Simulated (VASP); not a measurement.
Here is a VASP 6.6.1 calculation.

INCAR

```
PREC = Accurate
ENCUT = 500
EDIFF = 1E-7
ISMEAR = -1
SIGMA = 0.02
LREAL = F
LASPH = T
NELM = 120
ALGO = Normal
ISIF = 3
LWAVE = F
LCHARG = F
LDIPOL = T
IDIPOL = 3
DIPOL = 0.5 0.5 0.500
GGA = PE
IBRION = 2
NSW = 80
EDIFFG = -0.005
GGA_COMPAT = F
NELMIN = 4
NELMDL = -8
LATTICE_CONSTRAINTS = .TRUE. .TRUE. .FALSE.
```

KPOINTS

```
regular mesh
0
Gamma
  12 12 1
```

File POSCAR:

```
CrTeSe
1.0
    3.5605218350      0.0000000000      0.0000000000
   -1.7802609175      3.0835023598      0.0000000000
    0.0000000000      0.0000000000     18.0000000000
Cr Se Te
1 1 1
Direct
    0.3333333333      0.6666666667      0.5000000000
    0.6666666667      0.3333333333      0.5965670839
    0.6666666667      0.3333333333      0.4034329161
```

Potentials or basis: VASP PAW PBE potentials, release 64 (Cr_pv, Se, Te).

Launch:

```console
$ cat potpaw_PBE.64/Cr_pv/POTCAR potpaw_PBE.64/Se/POTCAR potpaw_PBE.64/Te/POTCAR > POTCAR
$ mpirun -np 1 vasp_std > vasp.out
```

(1) Predict the relaxed cell.

(2) What does it give for the band gap on the k mesh?

(3) Estimate the space group after relaxing (to 0.1 Å).

Results:

(1) a = 3.350 Å, b = 3.350 Å, c = 18.000 Å, α = 90.00°, β = 90.00°, γ = 120.00°.

(2) 0.62 eV (least direct gap 0.65 eV).

(3) P3m1 (No. 156).

Caveat: the relaxation moved the vacuum too, so the length across it says nothing of the material; spin-orbit coupling is left out, which moves the levels of the heavy elements.

Time and hardware: the PBE cell relaxation behind this (3 atoms in its input) took 7.3 min of wall time on one MPI rank of Intel Xeon 6975P-C (Granite Rapids). The host was shared with other jobs, which can slow a run.
